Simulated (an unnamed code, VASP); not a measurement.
# Al2O in VASP and in the unnamed code

```
CELL_PARAMETERS angstrom
0.00000 2.81387 2.81387
2.81387 0.00000 2.81387
2.81387 2.81387 0.00000
ATOMIC_POSITIONS crystal
O 0.00000 0.00000 0.00000
Al 0.25000 0.25000 0.25000
Al 0.75000 0.75000 0.75000
```

Alike in both runs: functional r2SCAN; k mesh 11 × 11 × 11; occupations fermi-dirac, width 0.02 eV; no spin polarisation.

The unnamed code relaxed the structure, and its values are those at the end. VASP's run is a single point on that final structure, the one shown.

```csv
,VASP,unnamed code
version,VASP 6.6.1,unnamed code
potentials or method,"VASP PAW PBE potentials, release 64 (O, Al)","PAW with the unnamed code's default frozen-core files, scalar-relativistic"
plane-wave cutoff (eV),520,500
valence electrons in the cell,12,12
```

|  | VASP | unnamed code | unnamed code less VASP |
| --- | --- | --- | --- |
| pressure (GPa) | -0.3 | 0.0 | +0.26 |

VASP's potentials were made for PBE, not for r2SCAN.

How long it took:

|  | VASP | unnamed code |
| --- | --- | --- |
| wall time | not given | 12 s |
| run on | 1 core | 2 threads |
| processor | Intel Xeon Platinum 8259CL (Skylake/Cascade Lake) | Intel Xeon 6975P-C (Granite Rapids) |
| launch command | `mpirun -np 1 vasp_std > vasp.out` | `dft run input.yaml --threads 2 --pin off --max-ram 4096MiB --backend cpu --events-out ev --progress --plain --runs-dir out` |

Each run was timed once on a host shared with other jobs, which can slow it. The unnamed code's time covers its whole relaxation, of 10 steps. The unnamed code was a development build. These times show the scale of the cost.
